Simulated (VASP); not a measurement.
Input of a VASP 6.6.1 run:

The input INCAR:

```
ALGO     = Fast           # electronic algorithm
EDIFF    = 1E-7           # SCF threshold, eV
EDIFFG   = -0.01          # ionic threshold
ENCUT    = 600            # plane-wave cutoff, eV
GGA      = PS             # functional
IBRION   = 2              # ionic algorithm
ISIF     = 4              # what is computed and relaxed
ISMEAR   = 0              # smearing method
LASPH    = T              # aspherical terms in the spheres
LCHARG   = F              # write CHGCAR
LREAL    = F              # projectors in reciprocal space
LWAVE    = F              # write WAVECAR
NELM     = 100            # most SCF steps
NSW      = 50             # ionic steps
PREC     = Accurate       # precision mode
SIGMA    = 0.1            # smearing width, eV
```

The input KPOINTS:

```
k-points
0
Gamma
  14 14 12
```

Contents of POSCAR:

```
CuAu
1.0
    2.8623338480      0.0000000000      0.0000000000
    0.0000000000      2.8623338480      0.0000000000
    0.0000000000      0.0000000000      3.5733751953
Cu Au
1 1
Direct
    0.5000000000      0.5000000000      0.5000000000
    0.0000000000      0.0000000000      0.0000000000
```

Potentials or basis: VASP PAW PBE potentials, release 64 (Cu, Au).

Launch:

```sh
$ cat potpaw_PBE.64/Cu/POTCAR potpaw_PBE.64/Au/POTCAR > POTCAR
$ mpirun -np 1 vasp_std > vasp.out
```

Question: Predict the band gap on the k mesh.

Answer: Zero (bands 11 and 12 overlap by 7.12 eV).

Final structure:
```
Cu Au
1.0
     2.86233    0.00000    0.00000
     0.00000    2.86233    0.00000
     0.00000    0.00000    3.57338
Cu Au
1 1
Direct
  0.50000 0.50000 0.50000
  0.00000 0.00000 0.00000
```

Caveat: spin-orbit coupling is left out, which moves the levels of the heavy elements.

Run time: the PBEsol cell relaxation behind this (2 atoms in its input) took 5.2 min on one MPI rank of AMD EPYC 7R43 (Zen 3). The host was shared with other jobs, which can slow a run.
